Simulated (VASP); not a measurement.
Sn2Se4N, 14 atoms in the cell. The cell holds a slab with vacuum, 14 atoms: a = 7.740 Å, b = 7.740 Å, c = 13.900 Å, α = 90.00°, β = 90.00°, γ = 120.00°. 

- Program: VASP 6.6.1
- Task: single point
- Functional: PBE
- Dispersion: D3(BJ)
- Potentials or basis: VASP PAW PBE potentials, release 64 (Sn_d, Se, N)
- Cutoff: 520 eV
- k mesh: 2 × 2 × 1
- Occupations: fermi-dirac, width 0.05 eV
- Spin: no spin polarisation
- Dipole correction: no
- Further INCAR settings: ALGO = Normal; EDIFF = 1e-06; NBANDS = 70; NELMDL = -8

Potentials or basis: VASP PAW PBE potentials, release 64 (Sn_d, Se, N).

Command:

```console
$ cat potpaw_PBE.64/Sn_d/POTCAR potpaw_PBE.64/Se/POTCAR potpaw_PBE.64/N/POTCAR > POTCAR
$ mpirun -np 1 vasp_std > vasp.out
```

Hardware: 1 thread of Intel(R) Xeon(R) Platinum 8259CL CPU @ 2.50GHz (Skylake/Cascade Lake) (shared host).

Question: Estimate the wall time of this run.

Answer: It took 8.6 min on 1 thread of Intel(R) Xeon(R) Platinum 8259CL CPU @ 2.50GHz (Skylake/Cascade Lake), on a shared host, peak memory 0.86 GiB. Counts: scf iterations 23, k points 4.
